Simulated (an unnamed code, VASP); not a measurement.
# One calculation of ZnS, two programs

```
CELL_PARAMETERS angstrom
3.76845 0.00000 0.00000
-1.88423 3.26358 0.00000
0.00000 0.00000 6.18235
ATOMIC_POSITIONS crystal
Zn 0.33333 0.66667 0.00034
Zn 0.66667 0.33333 0.50034
S 0.33333 0.66667 0.37466
S 0.66667 0.33333 0.87466
```

Change from the starting cell: equal strain along all axes, cell held, atoms relaxed: -1.0 %.

Alike in both runs: task relaxation of the atoms; functional r2SCAN; k mesh 6 × 6 × 4; occupations gaussian, width 0.02 eV; no spin polarisation.

```csv
,VASP,unnamed code
version,VASP 6.6.1,unnamed code
potentials or method,"VASP PAW PBE potentials, release 64 (Zn, S)","scalar-relativistic, plane waves, PAW"
plane-wave cutoff (eV),520,500
valence electrons in the cell,36,36
```

```csv
,VASP,unnamed code,unnamed code less VASP
"gap on the k mesh at the Fermi level, each at its own relaxed structure (eV)",2.93,2.92,-0.011
```

VASP's potentials were made for PBE, not for r2SCAN. The unnamed code's warnings: stress scf threshold loose.

Cost of the runs:

|  | VASP | unnamed code |
| --- | --- | --- |
| wall time | not given | 20 s |
| run on | 1 core | 1 thread |
| processor | Intel Xeon 8259CL | Intel Xeon Platinum 8259CL (Skylake/Cascade Lake) |
| launch command | `mpirun -np 1 vasp_std > vasp.out` | `dft run input.yaml --threads 1 --pin off --max-ram 2560MiB --backend cpu --events-out ev --progress --plain --runs-dir out` |

Each run was timed once on a shared host, so it is rough. The unnamed code's time covers its whole relaxation, of 2 steps. The unnamed code was a development build. These times show the scale of the cost.
